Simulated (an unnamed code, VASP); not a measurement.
# RbCl in VASP and in the unnamed code

```xyz
2
Lattice="0.0000 3.2298 3.2298 3.2298 0.0000 3.2298 3.2298 3.2298 0.0000" Properties=species:S:1:pos:R:3 pbc="T T T"
Rb    0.0000    0.0000    0.0000
Cl    3.2298    3.2298    3.2298
```

Change from the starting cell: volume scaled by 0.96.

Alike in both runs: task single point; functional PBE; k mesh 7 × 7 × 7; occupations fermi-dirac, width 0.05 eV; no spin polarisation.

|  | VASP | unnamed code |
| --- | --- | --- |
| version | VASP 6.6.1 | unnamed code |
| potentials or method | VASP PAW PBE potentials, release 64 (Rb_sv, Cl), cutoff 500 eV | all-electron LAPW, scalar-relativistic |

The unnamed code gave:

* gap on the k mesh at the Fermi level (eV): 5.19
* least direct gap on the mesh (eV): 5.19
* pressure (GPa): 2.0

Problem. Which values does VASP return?

Solution. gap on the k mesh at the Fermi level (eV): 5.18; least direct gap on the mesh (eV): 5.18; pressure (GPa): 2.0.

The unnamed code ran all-electron here, and VASP with PAW potentials.

How long it took:

|  | VASP | unnamed code |
| --- | --- | --- |
| wall time | not given | 3.4 s |
| run on | 1 core | 1 thread |
| processor | AMD EPYC 7R13 | Arm Neoverse V2 |
| launch command | `mpirun -np 1 vasp_std > vasp.out` | `dft run input.yaml --threads 1 --pin off --max-ram 2560MiB --backend cpu --events-out ev --progress --plain --runs-dir out` |

Each run was timed once on a host shared with other jobs, which can slow it. A time includes anything else that the run computed. The unnamed code was a development build.
